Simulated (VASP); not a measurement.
# Li2S (Fm-3m) in VASP: a series of runs, part 2 of 2

VASP 6.6.1.

**6. Single point, LDA**

This run uses another cell than the first one, of 15.65 Å³/atom.

Input file INCAR:

```
SYSTEM = Li2S
ALGO     = Normal         ! electronic algorithm
EDIFF    = 1E-6           ! SCF threshold, eV
ENCUT    = 750            ! plane-wave cutoff, eV
GGA      = CA             ! functional
GGA_COMPAT= .False.      
ISIF     = 2              ! what is computed and relaxed
ISMEAR   = -1             ! smearing method
LASPH    = .True.         ! aspherical terms in the spheres
LCHARG   = .False.        ! write CHGCAR
LREAL    = .False.        ! projectors in reciprocal space
LWAVE    = .False.        ! write WAVECAR
NBANDS   = 13             ! bands
NELM     = 120            ! most SCF steps
PREC     = Accurate       ! precision mode
SIGMA    = 0.05           ! smearing width, eV
```

Input file KPOINTS:

```
k-points
0
Gamma
  7 7 7
  0 0 0
```

Input file POSCAR:

```
Li2S
1.0
    0.0000000000      2.8633382973      2.8633382973
    2.8633382973      0.0000000000      2.8633382973
    2.8633382973      2.8633382973      0.0000000000
S Li
1 2
Direct
    0.0000000000      0.0000000000      0.0000000000
    0.7500000000      0.7500000000      0.7500000000
    0.2500000000      0.2500000000      0.2500000000
```

Potentials or basis: VASP PAW LDA potentials, release 64 (S, Li_sv).

Launch:

```
cat potpaw_LDA.64/S/POTCAR potpaw_LDA.64/Li_sv/POTCAR > POTCAR
mpirun -np 1 vasp_std > vasp.out
```

OUTCAR:

```text
SYSTEM = Li2S
   EDIFF = 1E-6
   ENCUT = 750
   GGA = CA
   ISIF = 2
   ISMEAR = -1
   LASPH = .True.
   LREAL = .False.
   NELM = 120
   PREC = Accurate

 ion  position               nearest neighbor table
   1  0.000  0.000  0.000-   2 2.48   3 2.48   2 2.48   2 2.48   3 2.48   2 2.48   3 2.48   3 2.48

   2  0.750  0.750  0.750-   1 2.48   1 2.48   1 2.48   1 2.48
   3  0.250  0.250  0.250-   1 2.48   1 2.48   1 2.48   1 2.48

  LATTYP: Found a face centered cubic cell.
 ALAT       =     5.7266765946

  Lattice vectors:

 A1 = (   0.0000000000,   2.8633382973,   2.8633382973)
 A2 = (   2.8633382973,   0.0000000000,   2.8633382973)
 A3 = (   2.8633382973,   2.8633382973,   0.0000000000)

Analysis of symmetry for initial positions (statically):
=====================================================================
 Subroutine PRICEL returns:
 Original cell was already a primitive cell.

 Routine SETGRP: Setting up the symmetry group for a
 face centered cubic supercell.

 Subroutine GETGRP returns: Found 48 space group operations
 (whereof 48 operations were pure point group operations)
 out of a pool of 48 trial point group operations.

The static configuration has the point symmetry O_h .

Analysis of symmetry for dynamics (positions and initial velocities):
=====================================================================
 Subroutine PRICEL returns:
 Original cell was already a primitive cell.

 Routine SETGRP: Setting up the symmetry group for a
 face centered cubic supercell.

 Subroutine GETGRP returns: Found 48 space group operations
 (whereof 48 operations were pure point group operations)
 out of a pool of 48 trial point group operations.

The dynamic configuration has the point symmetry O_h .

 Subroutine INISYM returns: Found 48 space group operations
 (whereof 48 operations are pure point group operations),
 and found     1 'primitive' translations

----------------------------------------------------------------------------------------

                                     Primitive cell

  volume of cell :      46.9513

  direct lattice vectors                    reciprocal lattice vectors
     0.000000000  2.863338297  2.863338297    -0.174621350  0.174621350  0.174621350
     2.863338297  0.000000000  2.863338297     0.174621350 -0.174621350  0.174621350
     2.863338297  2.863338297  0.000000000     0.174621350  0.174621350 -0.174621350

  length of vectors
     4.049371854  4.049371854  4.049371854     0.302453051  0.302453051  0.302453051

  position of ions in fractional coordinates (direct lattice)
     0.000000000  0.000000000  0.000000000
     0.750000000  0.750000000  0.750000000
     0.250000000  0.250000000  0.250000000

  ion indices of the primitive-cell ions
   primitive index   ion index
                 1           1
                 2           2
                 3           3

----------------------------------------------------------------------------------------

 KPOINTS: k-points

Automatic generation of k-mesh.
 Grid dimensions read from file:
 generate k-points for:    7    7    7

 Generating k-lattice:

  Cartesian coordinates                     Fractional coordinates (reciprocal lattice)
    -0.024945907  0.024945907  0.024945907     0.142857143  0.000000000  0.000000000
     0.024945907 -0.024945907  0.024945907     0.000000000  0.142857143  0.000000000
     0.024945907  0.024945907 -0.024945907     0.000000000  0.000000000  0.142857143

  Length of vectors
     0.043207579  0.043207579  0.043207579

  Shift w.r.t. Gamma in fractional coordinates (k-lattice)
     0.000000000  0.000000000  0.000000000

 Subroutine IBZKPT returns following result:
 ===========================================

 Found     20 irreducible k-points:

 Following reciprocal coordinates:
            Coordinates               Weight
  0.000000  0.000000  0.000000      1.000000
  0.142857  0.000000  0.000000      8.000000
  0.285714  0.000000  0.000000      8.000000
  0.428571  0.000000  0.000000      8.000000
  0.142857  0.142857  0.000000      6.000000
  0.285714  0.142857  0.000000     24.000000
[... 12 lines left out ...]
 -0.428571  0.428571  0.142857     24.000000
 -0.285714  0.428571  0.142857     24.000000
   k-points           NKPTS =     20   k-points in BZ     NKDIM =     20   number of bands    NBANDS=     13
   number of dos      NEDOS =    301   number of ions     NIONS =      3
   total plane-waves  NPLWV =  46656
   dimension x,y,z NGX =    36 NGY =   36 NGZ =   36
   dimension x,y,z NGXF=    72 NGYF=   72 NGZF=   72
   ions per type =               1   2
   NGX,Y,Z   is equivalent  to a cutoff of  14.78, 14.78, 14.78 a.u.
   NGXF,Y,Z  is equivalent  to a cutoff of  29.56, 29.56, 29.56 a.u.
 SYSTEM =  Li2S
   PREC   = accura    normal or accurate (medium, high low for compatibility)
   ISTART =      0    job   : 0-new  1-cont  2-samecut
   ICHARG =      2    charge: 1-file 2-atom 10-const
   ISPIN  =      1    spin polarized calculation?
   LNONCOLLINEAR =      F non collinear calculations
   LSORBIT =      F    spin-orbit coupling
   LASPH  =      T    aspherical Exc in radial PAW
   ENCUT  =  750.0 eV  55.12 Ry    7.42 a.u.   9.04  9.04  9.04*2*pi/ulx,y,z
   NELM   =    120;   NELMIN=  2; NELMDL= -5     # of ELM steps
   EDIFF  = 0.1E-05   stopping-criterion for ELM
   LREAL  =      F    real-space projection
[... 7 lines left out ...]
   TEBEG  =    0.0;   TEEND  =   0.0 temperature during run
   PSTRESS=    0.0 pullay stress
   NELECT =      12.0000    total number of electrons
   NUPDOWN=      -1.0000    fix difference up-down
   EMIN   =  10.00;   EMAX   =-10.00  energy-range for DOS
   EFERMI =   0.00;   METHOD = LEGACY
   ISMEAR =    -1;   SIGMA  =   0.05  broadening in eV -4-tet -1-fermi 0-gaus
   EFERMI_NEDOS =   21; number of points for ismear=-14 and -15
   IALGO  =     38    algorithm
   IMIX   =      4    mixing-type and parameters
     AMIX     =   0.40;   BMIX     =  1.00
     AMIX_MAG =   1.60;   BMIX_MAG =  1.00
  volume/ion in A,a.u.               =      15.65       105.61
  Fermi-wavevector in a.u.,A,eV,Ry     =   1.038929  1.963291 14.685771  1.079374
  Thomas-Fermi vector in A             =   2.173436
   LORBIT       =      0    0 simple, 1 ext, 2 COOP (PROOUT), +10 PAW based schemes
   GGA     = CA    functional components
   LHFCALC =     F    Hartree Fock is set to
   AEXX    =    0.0000 exact exchange contribution
   IVDW    =     0    specifies the selected vdW correction
   LEPSILON=     F    determine dielectric tensor
   LRPA    =     F    only Hartree local field effects (RPA)
 non-spin polarized calculation
  energy-cutoff  :      750.00
  volume of cell :       46.95
 maximum number of plane-waves:      2213
   NGX = 19   NGY = 19   NGZ = 19

 number of electron      12.0000001 magnetization

 Free energy of the ion-electron system (eV)
  ---------------------------------------------------
  ext. energy  EPLUGINS =         0.00000000
  ---------------------------------------------------
  free energy    TOTEN  =       -12.97171568 eV

  energy without entropy =      -12.97171568  energy(sigma->0) =      -12.97171568

 E-fermi :   2.2784     XC(G=0):  -8.7653

 val. band max:        1.2893389333   @ k =   0.0000   0.0000   0.0000
 cond. band min:       4.6139211757   @ k =   0.4286   0.4286   0.0000
 fundamental gap:      3.3245822424
 Fermi energy:         2.2784162619

 k-point     1 :       0.0000    0.0000    0.0000
  band No.  band energies     occupation
      1     -41.9347      2.00000
      2     -41.8893      2.00000
      3      -9.6462      2.00000
      4       1.2893      2.00000
      5       1.2893      2.00000
      6       1.2893      2.00000
      7       5.2778      0.00000
      8       7.3001      0.00000
      9       7.3001      0.00000
     10       7.3001      0.00000
     11      12.3711      0.00000
     12      12.3711      0.00000
     13      13.3463      0.00000
[... 289 lines left out ...]
 k-point    20 :      -0.2857    0.4286    0.1429
  band No.  band energies     occupation
      1     -41.9118      2.00000
      2     -41.9100      2.00000
      3      -9.0984      2.00000
      4      -0.8023      2.00000
      5      -0.5798      2.00000
      6      -0.0734      2.00000
      7       6.3873      0.00000
      8       8.4896      0.00000
      9       9.8942      0.00000
     10      10.4142      0.00000
     11      11.9366      0.00000
     12      12.1661      0.00000
     13      14.5657      0.00000

------------------------ aborting loop because EDIFF is reached ----------------------------------------

  FORCE on cell =-STRESS in cart. coord.  units (eV):
  Direction    XX          YY          ZZ          XY          YZ          ZX
  --------------------------------------------------------------------------------------
  -------------------------------------------------------------------------------------
  Total       -0.9956973     -0.9956973     -0.9956973      0.0000000      0.0000000     -0.0000000
  in kB      -33.9773839    -33.9773839    -33.9773839      0.0000000      0.0000000     -0.0000000
  external PRESSURE =     -33.9773839 kB  Pullay stress =       0.0000000 kB

 VOLUME and BASIS-vectors are now :
 -----------------------------------------------------------------------------
  energy-cutoff  :      750.00
  volume of cell :       46.95
      direct lattice vectors                 reciprocal lattice vectors
     0.000000000  2.863338297  2.863338297    -0.174621350  0.174621350  0.174621350
     2.863338297  0.000000000  2.863338297     0.174621350 -0.174621350  0.174621350
     2.863338297  2.863338297  0.000000000     0.174621350  0.174621350 -0.174621350

 POSITION                                       TOTAL-FORCE (eV/Angst)
 -----------------------------------------------------------------------------------
      0.00000      0.00000      0.00000         0.000000      0.000000      0.000000
      4.29501      4.29501      4.29501         0.000000      0.000000      0.000000
      1.43167      1.43167      1.43167        -0.000000     -0.000000     -0.000000
 -----------------------------------------------------------------------------------
    total drift:                                0.000000      0.000000      0.000000

  FREE ENERGIE OF THE ION-ELECTRON SYSTEM (eV)
  ---------------------------------------------------
  free  energy   TOTEN  =       -12.9717156815 eV

  energy  without entropy=      -12.9717156814  energy(sigma->0) =      -12.97171568
```

It took 14 s on 1 thread of Intel Xeon Platinum 8259CL at 2.50GHz (Skylake/Cascade Lake), shared host; peak memory 0.17 GiB.

Results:

| Quantity | Value |
| --- | --- |
| Free energy | -12.9717 eV |
| Pressure | -3.4 GPa |
| Band gap on the k mesh | 3.32 eV (least direct gap 3.99 eV) |

Levels at points of the mesh, in eV from the valence-band top:
```csv
k point,band 3,band 4,band 5,band 6,band 7,band 8,band 9,band 10
"(0.00, 0.00, 0.00)",-10.94,0.00,0.00,0.00,3.99,6.01,6.01,6.01
```

Caveat: the cell stands under tension; an odd mesh through Γ misses points on the zone boundary, where band edges can lie.

**7. Overview**

| cell | gap on the mesh (eV) | pressure (GPa) |
| --- | --- | --- |
| a = 3.941 Å, angles 60.0°, 3 atoms | 3.28 | -0.2 |
| a = 3.968 Å, angles 60.0°, 3 atoms | 3.29 | -1.1 |
| a = 3.996 Å, angles 60.0°, 3 atoms | 3.30 | -2.0 |
| a = 4.023 Å, angles 60.0°, 3 atoms | 3.32 | -2.7 |
| a = 4.049 Å, angles 60.0°, 3 atoms | 3.32 | -3.4 |

Alike in all rows: task single point; level LDA; potentials or basis VASP PAW LDA potentials, release 64 (S, Li_sv); no spin polarisation; k mesh 7 × 7 × 7; cutoff (eV) 750; smearing fermi-dirac 0.05 eV.

Caveats: an odd mesh through Γ misses points on the zone boundary, where band edges can lie; the cell stands under tension (at least some runs).

Total energies depend on the potentials used, so only differences within one code and one set of settings carry meaning.
